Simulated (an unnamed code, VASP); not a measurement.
## MgSe: VASP beside the unnamed code

Contents of INCAR:

```
SYSTEM = MgSe
PREC = Accurate
ENCUT = 600
EDIFF = 1E-6
ISMEAR = 0
SIGMA = 0.1
LREAL = .False.
LASPH = .True.
NELM = 120
ALGO = Normal
ISIF = 2
LWAVE = .False.
LCHARG = .False.
GGA = CA
NBANDS = 11
GGA_COMPAT = .False.
```

File KPOINTS:

```
regular mesh
0
Gamma
  6 6 6
  0 0 0
```

Contents of POSCAR:

```
MgSe
1.0
    0.0000000000      2.9750000000      2.9750000000
    2.9750000000      0.0000000000      2.9750000000
    2.9750000000      2.9750000000      0.0000000000
Mg Se
1 1
Direct
    0.0000000000      0.0000000000      0.0000000000
    0.2500000000      0.2500000000      0.2500000000
```

Input for the unnamed code:

```yaml
crystal:
  lattice:
    - [0.0, 2.975, 2.975]
    - [2.975, 0.0, 2.975]
    - [2.975, 2.975, 0.0]
  atoms:
    - { symbol: Mg, position: [0.0, 0.0, 0.0] }
    - { symbol: Se, position: [0.25, 0.25, 0.25] }
basis:
  ecutwfc: 420
kpoints:
  mp_grid: { grid: [6, 6, 6] }
hamiltonian:
  xc: lda
  pseudopotentials: { kind: paw, paw: { folder: soft_1 } }
scf:
  occupations: { method: gaussian, width: 0.1 }
output:
  forces: true
  stress: true
  eigenvalues: true
```

Alike in both runs: task single point; functional LDA; k mesh 6 × 6 × 6; occupations gaussian, width 0.1 eV; no spin polarisation.

```csv
,VASP,unnamed code
version,VASP 6.6.1,unnamed code
potentials or method,"VASP PAW LDA potentials, release 64 (Mg, Se), cutoff 600 eV","scalar-relativistic, plane waves, PAW"
valence electrons in the cell,8,26
```

|  | VASP | unnamed code | unnamed code less VASP |
| --- | --- | --- | --- |
| gap on the k mesh at the Fermi level (eV) | 2.39 | 2.38 | -0.017 |
| least direct gap on the mesh (eV) | 2.39 | 2.38 | -0.017 |
| pressure (GPa) | -2.0 | -1.9 | +0.15 |

The unnamed code warns that its potentials were made for another functional, while VASP's fit it. LDA's correlation is that of Perdew and Zunger in VASP and of Perdew and Wang (1992) in the unnamed code. VASP's potentials hold 8 valence electrons a cell and the unnamed code's 26, so a difference there can come from the potentials and not from the codes.

Cost of the runs:

|  | VASP | unnamed code |
| --- | --- | --- |
| wall time | not given | 0.36 s |
| run on | 1 core | 4 threads |
| processor | Intel Xeon 8259CL | Intel Xeon 6975P-C (Granite Rapids) |
| launch command | `mpirun -np 1 vasp_std > vasp.out` | `dft run input.yaml --threads 4 --pin off --max-ram 12288MiB --backend cpu --events-out ev --progress --plain --runs-dir out` |

Each time is that of a single run on a host shared with other jobs, which can slow it. A time includes anything else that the run computed. The unnamed code was a development build. These times show the scale of the cost.
